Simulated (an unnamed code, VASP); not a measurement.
## Ta2AlF3: VASP beside the unnamed code

```
CELL_PARAMETERS angstrom
2.54609 1.46998 3.58507
-2.54609 1.46998 3.58507
0.00000 -2.93997 3.58507
ATOMIC_POSITIONS crystal
Ta 0.85506 0.85506 0.85506
Ta 0.14494 0.14494 0.14494
Al 0.50000 0.50000 0.50000
F 0.50000 0.50000 0.00000
F 0.00000 0.50000 0.50000
F 0.50000 0.00000 0.50000
```

Change from the starting cell: species swapped into the Ca2GePd3 type (R-3m, No. 166).

Alike in both runs: functional PBE; k mesh 6 × 6 × 6; occupations gaussian, width 0.1 eV; no spin polarisation.

The unnamed code relaxed the structure, and its values are those at the end. VASP's run is a single point on that final structure, the one shown.

|  | VASP | unnamed code |
| --- | --- | --- |
| version | VASP 6.6.1 | unnamed code |
| potentials or method | VASP PAW PBE potentials, release 64 (Ta_pv, Al, F) | scalar-relativistic, plane waves, PAW |
| plane-wave cutoff (eV) | 520 | 420 |
| valence electrons in the cell | 46 | 50 |

```csv
,VASP,unnamed code,unnamed code less VASP
gap on the k mesh at the Fermi level (eV),none,none,-
pressure (GPa),-0.4,-0.2,+0.24
rms of the force components (eV/Å),0.001,0.008,+0.0069
```

A gap of «none» marks a metal or a gap that the smearing closes. With one functional, cell and mesh, what is left measures potentials, basis and numerics. VASP's potentials hold 46 valence electrons a cell and the unnamed code's 50, so a difference there can come from the potentials and not from the codes.

Spin-orbit coupling is off throughout.

Cost of the runs:

|  | VASP | unnamed code |
| --- | --- | --- |
| wall time | not given | 54 s |
| run on | 1 core | 1 thread |
| processor | Intel Xeon Platinum 8259CL (Skylake/Cascade Lake) | Intel Xeon at 2.7 GHz |
| launch command | `mpirun -np 1 vasp_std > vasp.out` | `dft run input.yaml --threads 1 --pin off --max-ram 2560MiB --backend cpu --events-out ev --progress --plain --runs-dir out` |

Each run was timed once on a host shared with other jobs, which can slow it. The unnamed code's time covers its whole relaxation, of 8 steps. The unnamed code was a development build.
